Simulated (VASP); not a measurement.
# SrOs (Pm-3m) in VASP: notebook, part 2 of 2

VASP 6.6.1.

### Step 3. Single point, r2SCAN (23.30 Å³/atom)

This run uses another cell than the first one, of 23.30 Å³/atom.

Input file POSCAR:

```
SrOs
1.0
    3.5986926047      0.0000000000      0.0000000000
    0.0000000000      3.5986926047      0.0000000000
    0.0000000000      0.0000000000      3.5986926047
Sr Os
1 1
Direct
    0.0000000000      0.0000000000      0.0000000000
    0.5000000000      0.5000000000      0.5000000000
```

Input file INCAR.step1:

```
SYSTEM = SrOs
PREC = Accurate ; ENCUT = 660
ISMEAR = 0 ; SIGMA = 0.05
LREAL = .False. ; LASPH = .True.
NELM = 120 ; NBANDS = 16
GGA = PE ; ALGO = Normal
EDIFF = 1E-5 ; LWAVE = .True.
LCHARG = .False. ; GGA_COMPAT = .False.
```

Input file INCAR.step2:

```
SYSTEM = SrOs
PREC = Accurate ; ENCUT = 660
EDIFF = 1E-6 ; ISMEAR = 0
SIGMA = 0.05 ; LREAL = .False.
LASPH = .True. ; NELM = 120
ALGO = Normal ; ISIF = 2
LWAVE = .False. ; LCHARG = .False.
METAGGA = R2SCAN ; LMIXTAU = .True.
NBANDS = 16 ; ISTART = 1
GGA_COMPAT = .False.
```

Input file KPOINTS:

```
Automatic mesh
0
Gamma
  10 10 10
  0 0 0
```

Potentials or basis: VASP PAW PBE potentials, release 64 (Sr_sv, Os).

Command:

```
> cat potpaw_PBE.64/Sr_sv/POTCAR potpaw_PBE.64/Os/POTCAR > POTCAR
> cp INCAR.step1 INCAR
> mpirun -np 1 vasp_std > vasp.out
> cp INCAR.step2 INCAR
> mpirun -np 1 vasp_std > vasp.out
```

OUTCAR:

```text
SYSTEM = SrOs
   PREC = Accurate
   ENCUT = 660
   EDIFF = 1E-6
   ISMEAR = 0
   LREAL = .False.
   LASPH = .True.
   NELM = 120
   ISIF = 2
   METAGGA = R2SCAN
   ISTART = 1

 ion  position               nearest neighbor table
   1  0.000  0.000  0.000-   2 3.12   2 3.12   2 3.12   2 3.12   2 3.12   2 3.12   2 3.12   2 3.12

   2  0.500  0.500  0.500-   1 3.12   1 3.12   1 3.12   1 3.12   1 3.12   1 3.12   1 3.12   1 3.12

  LATTYP: Found a simple cubic cell.
 ALAT       =     3.5986926047

  Lattice vectors:

 A1 = (   3.5986926047,   0.0000000000,   0.0000000000)
 A2 = (   0.0000000000,   3.5986926047,   0.0000000000)
 A3 = (   0.0000000000,   0.0000000000,   3.5986926047)

Analysis of symmetry for initial positions (statically):
=====================================================================
 Subroutine PRICEL returns:
 Original cell was already a primitive cell.

 Routine SETGRP: Setting up the symmetry group for a
 simple cubic supercell.

 Subroutine GETGRP returns: Found 48 space group operations
 (whereof 48 operations were pure point group operations)
 out of a pool of 48 trial point group operations.

The static configuration has the point symmetry O_h .

Analysis of symmetry for dynamics (positions and initial velocities):
=====================================================================
 Subroutine PRICEL returns:
 Original cell was already a primitive cell.

 Routine SETGRP: Setting up the symmetry group for a
 simple cubic supercell.

 Subroutine GETGRP returns: Found 48 space group operations
 (whereof 48 operations were pure point group operations)
 out of a pool of 48 trial point group operations.

The dynamic configuration has the point symmetry O_h .

 Subroutine INISYM returns: Found 48 space group operations
 (whereof 48 operations are pure point group operations),
 and found     1 'primitive' translations

----------------------------------------------------------------------------------------

                                     Primitive cell

  volume of cell :      46.6052

  direct lattice vectors                    reciprocal lattice vectors
     3.598692605  0.000000000  0.000000000     0.277878694  0.000000000  0.000000000
     0.000000000  3.598692605  0.000000000     0.000000000  0.277878694  0.000000000
     0.000000000  0.000000000  3.598692605     0.000000000  0.000000000  0.277878694

  length of vectors
     3.598692605  3.598692605  3.598692605     0.277878694  0.277878694  0.277878694

  position of ions in fractional coordinates (direct lattice)
     0.000000000  0.000000000  0.000000000
     0.500000000  0.500000000  0.500000000

  ion indices of the primitive-cell ions
   primitive index   ion index
                 1           1
                 2           2

----------------------------------------------------------------------------------------

 KPOINTS: Automatic mesh

Automatic generation of k-mesh.
 Grid dimensions read from file:
 generate k-points for:   10   10   10

 Generating k-lattice:

  Cartesian coordinates                     Fractional coordinates (reciprocal lattice)
     0.027787869  0.000000000  0.000000000     0.100000000  0.000000000  0.000000000
     0.000000000  0.027787869  0.000000000     0.000000000  0.100000000  0.000000000
     0.000000000  0.000000000  0.027787869     0.000000000  0.000000000  0.100000000

  Length of vectors
     0.027787869  0.027787869  0.027787869

  Shift w.r.t. Gamma in fractional coordinates (k-lattice)
     0.000000000  0.000000000  0.000000000

 Subroutine IBZKPT returns following result:
 ===========================================

 Found     56 irreducible k-points:

 Following reciprocal coordinates:
            Coordinates               Weight
  0.000000  0.000000  0.000000      1.000000
  0.100000  0.000000  0.000000      6.000000
  0.200000  0.000000  0.000000      6.000000
  0.300000  0.000000  0.000000      6.000000
  0.400000  0.000000  0.000000      6.000000
  0.500000  0.000000  0.000000      3.000000
[... 16 lines left out ...]
  0.200000  0.100000  0.100000     24.000000
  0.300000  0.100000  0.100000     24.000000
 [... further k-points ...]
   k-points           NKPTS =     56   k-points in BZ     NKDIM =     56   number of bands    NBANDS=     16
   number of dos      NEDOS =    301   number of ions     NIONS =      2
   total plane-waves  NPLWV =  27000
   dimension x,y,z NGX =    30 NGY =   30 NGZ =   30
   dimension x,y,z NGXF=    60 NGYF=   60 NGZF=   60
   ions per type =               1   1
   NGX,Y,Z   is equivalent  to a cutoff of  13.86, 13.86, 13.86 a.u.
   NGXF,Y,Z  is equivalent  to a cutoff of  27.72, 27.72, 27.72 a.u.
 SYSTEM =  SrOs
   PREC   = accura    normal or accurate (medium, high low for compatibility)
   ISTART =      1    job   : 0-new  1-cont  2-samecut
   ICHARG =      0    charge: 1-file 2-atom 10-const
   ISPIN  =      1    spin polarized calculation?
   LNONCOLLINEAR =      F non collinear calculations
   LSORBIT =      F    spin-orbit coupling
   LASPH  =      T    aspherical Exc in radial PAW
   ENCUT  =  660.0 eV  48.51 Ry    6.96 a.u.   7.54  7.54  7.54*2*pi/ulx,y,z
   NELM   =    120;   NELMIN=  2; NELMDL=  0     # of ELM steps
   EDIFF  = 0.1E-05   stopping-criterion for ELM
   LREAL  =      F    real-space projection
   EDIFFG = 0.1E-04   stopping-criterion for IOM
   NSW    =      0    number of steps for IOM
   IBRION =     -1    ionic relax: 0-MD 1-quasi-New 2-CG
   NFREE  =      0    steps in history (QN), initial steepest desc. (CG)
   ISIF   =      2    stress and relaxation
   ISYM   =      2    0-nonsym 1-usesym 2-fastsym
   POTIM  = 0.5000    time-step for ionic-motion
   TEBEG  =    0.0;   TEEND  =   0.0 temperature during run
   PSTRESS=    0.0 pullay stress
   NELECT =      18.0000    total number of electrons
   NUPDOWN=      -1.0000    fix difference up-down
   EMIN   =  10.00;   EMAX   =-10.00  energy-range for DOS
   EFERMI =   0.00;   METHOD = LEGACY
   ISMEAR =     0;   SIGMA  =   0.05  broadening in eV -4-tet -1-fermi 0-gaus
   EFERMI_NEDOS =   21; number of points for ismear=-14 and -15
   IALGO  =     38    algorithm
   IMIX   =      4    mixing-type and parameters
     AMIX     =   0.40;   BMIX     =  1.00
     AMIX_MAG =   1.60;   BMIX_MAG =  1.00
  volume/ion in A,a.u.               =      23.30       157.25
  Fermi-wavevector in a.u.,A,eV,Ry     =   1.192214  2.252958 19.338973  1.421374
  Thomas-Fermi vector in A             =   2.328258
   LORBIT       =      0    0 simple, 1 ext, 2 COOP (PROOUT), +10 PAW based schemes
   METAGGA = R2SCAN    functional components
   LHFCALC =     F    Hartree Fock is set to
   AEXX    =    0.0000 exact exchange contribution
   IVDW    =     0    specifies the selected vdW correction
   LEPSILON=     F    determine dielectric tensor
   LRPA    =     F    only Hartree local field effects (RPA)
 non-spin polarized calculation
 Gauss-broadening in eV      SIGMA  =   0.05
  energy-cutoff  :      660.00
  volume of cell :       46.61
 maximum number of plane-waves:      1856
   NGX = 15   NGY = 15   NGZ = 15

 number of electron      18.0000000 magnetization

 Free energy of the ion-electron system (eV)
  ---------------------------------------------------
  ext. energy  EPLUGINS =         0.00000000
  ---------------------------------------------------
  free energy    TOTEN  =       -65.35680124 eV

  energy without entropy =      -65.35381701  energy(sigma->0) =      -65.35530912

 E-fermi :   3.5598     XC(G=0): -11.4477

 val. band max:        3.5581755433   @ k =   0.3000   0.1000   0.1000
 cond. band min:       3.5728701905   @ k =   0.4000   0.1000   0.1000
 fundamental gap:      0.0146946472
 Fermi energy:         3.5598148430

 k-point     1 :       0.0000    0.0000    0.0000
  band No.  band energies     occupation
      1     -31.3966      2.00000
      2     -12.6770      2.00000
      3     -12.6770      2.00000
      4     -12.6770      2.00000
      5      -1.6410      2.00000
      6       1.2682      2.00000
[... 8 lines left out ...]
     15      12.3710      0.00000
     16      12.9352      0.00000
[... 419 lines left out ...]
 k-point    24 :       0.3000    0.1000    0.1000
  band No.  band energies     occupation
      1     -31.3532      2.00000
      2     -13.1197      2.00000
      3     -12.7109      2.00000
      4     -12.7069      2.00000
      5       0.1286      2.00000
      6       1.8805      2.00000
[... 8 lines left out ...]
     15      11.7087      0.00000
     16      12.9809      0.00000

 [... further k-points ...]

------------------------ aborting loop because EDIFF is reached ----------------------------------------

  FORCE on cell =-STRESS in cart. coord.  units (eV):
  Direction    XX          YY          ZZ          XY          YZ          ZX
  --------------------------------------------------------------------------------------
  -------------------------------------------------------------------------------------
  Total       -0.0966750     -0.0966750     -0.0966750      0.0000000      0.0000000      0.0000000
  in kB       -3.3234618     -3.3234618     -3.3234618      0.0000000      0.0000000      0.0000000
  external PRESSURE =      -3.3234618 kB  Pullay stress =       0.0000000 kB

 VOLUME and BASIS-vectors are now :
 -----------------------------------------------------------------------------
  energy-cutoff  :      660.00
  volume of cell :       46.61
      direct lattice vectors                 reciprocal lattice vectors
     3.598692605  0.000000000  0.000000000     0.277878694  0.000000000  0.000000000
     0.000000000  3.598692605  0.000000000     0.000000000  0.277878694  0.000000000
     0.000000000  0.000000000  3.598692605     0.000000000  0.000000000  0.277878694

 POSITION                                       TOTAL-FORCE (eV/Angst)
 -----------------------------------------------------------------------------------
      0.00000      0.00000      0.00000         0.000000      0.000000      0.000000
      1.79935      1.79935      1.79935         0.000000      0.000000      0.000000
 -----------------------------------------------------------------------------------
    total drift:                                0.000000     -0.000000     -0.000000

  FREE ENERGIE OF THE ION-ELECTRON SYSTEM (eV)
  ---------------------------------------------------
  free  energy   TOTEN  =       -65.3568012439 eV

  energy  without entropy=      -65.3538170054  energy(sigma->0) =      -65.35530912
```

Wall time 3.1 min (1 thread of Intel Xeon 8481C, shared host); peak memory 0.22 GiB.

Results:

```yaml
Free_energy: -65.3568 eV
Pressure: -0.3 GPa
Band_gap_on_the_k_mesh: zero (bands 9 and 10 overlap by 1.86 eV)
```

Caveat: the PAW data sets were made with another functional, which shifts forces and pressure a little; spin-orbit coupling is left out, which moves the levels of the heavy elements.

### Step 4. Single point, r2SCAN

Input file POSCAR:

```
SrOs
1.0
    3.5847859548      0.0000000000      0.0000000000
    0.0000000000      3.5847859548      0.0000000000
    0.0000000000      0.0000000000      3.5847859548
Sr Os
1 1
Direct
    0.0000000000      0.0000000000      0.0000000000
    0.5000000000      0.5000000000      0.5000000000
```

Input file INCAR.step1:

```
  ALGO = Normal
  EDIFF = 1E-5
  ENCUT = 660
  GGA = PE
  GGA_COMPAT = F
  ISMEAR = 0
  LASPH = T
  LCHARG = F
  LREAL = F
  LWAVE = T
  NBANDS = 16
  NELM = 120
  PREC = Accurate
  SIGMA = 0.05
```

Input file INCAR.step2:

```
  ALGO = Normal
  EDIFF = 1E-6
  ENCUT = 660
  GGA_COMPAT = F
  ISIF = 2
  ISMEAR = 0
  ISTART = 1
  LASPH = T
  LCHARG = F
  LMIXTAU = T
  LREAL = F
  LWAVE = F
  METAGGA = R2SCAN
  NBANDS = 16
  NELM = 120
  PREC = Accurate
  SIGMA = 0.05
```

Input file KPOINTS:

```
Automatic mesh
0
Gamma
  10 10 10
  0.5 0.5 0.5
```

Command:

```
> cat potpaw_PBE.64/Sr_sv/POTCAR potpaw_PBE.64/Os/POTCAR > POTCAR
> cp INCAR.step1 INCAR
> mpirun -np 1 vasp_std > vasp.out
> cp INCAR.step2 INCAR
> mpirun -np 1 vasp_std > vasp.out
```

It took 2.5 min on 1 thread of Intel Xeon (Emerald Rapids), shared host; peak memory 0.2 GiB.

The run converged. Its results:

- Free energy: -65.3312 eV
- Pressure: 0.4 GPa
- Band gap on the k mesh: zero (bands 9 and 10 overlap by 1.71 eV)

Levels at points of the mesh, in eV from the Fermi level:
```tsv
k point	band 7	band 8	band 9	band 10	band 11	band 12
(0.05, 0.05, 0.05)	-2.20	-0.01	-0.01	0.06	5.44	5.44
```

Caveat: the PAW data sets were made with another functional, which shifts forces and pressure a little; spin-orbit coupling is left out, which moves the levels of the heavy elements.

### Step 5. Summary

| level | potentials or basis | U | cell | k mesh | cutoff (eV) | gap on the mesh (eV) | pressure (GPa) |
| --- | --- | --- | --- | --- | --- | --- | --- |
| r2SCAN+U | VASP PAW PBE potentials, release 64 (Sr_sv, Os_sv_GW) | Os d U = 3.0 eV | a = 3.585 Å, 2 atoms | 10 × 10 × 10 | 620 | none | 1.5 |
| r2SCAN | VASP PAW PBE potentials, release 64 (Sr_sv, Os) | - | a = 3.599 Å, 2 atoms | 10 × 10 × 10 | 660 | none | -0.3 |
| r2SCAN | VASP PAW PBE potentials, release 64 (Sr_sv, Os) | - | a = 3.585 Å, 2 atoms | 10 × 10 × 10, shifted | 660 | none | 0.4 |

Alike in all rows: task single point; no spin polarisation; smearing gaussian 0.05 eV.

Caveats: the PAW data sets were made with another functional, which shifts forces and pressure a little; spin-orbit coupling is left out, which moves the levels of the heavy elements; U without spin polarisation on a metal has little footing (at least some runs); the U is typed as a test and isn't derived for this compound (at least some runs).

Total energies depend on the potentials used, so only differences within one code and one set of settings carry meaning.

The gap in the log of VASP goes by the Fermi energy; the results here count the filled bands.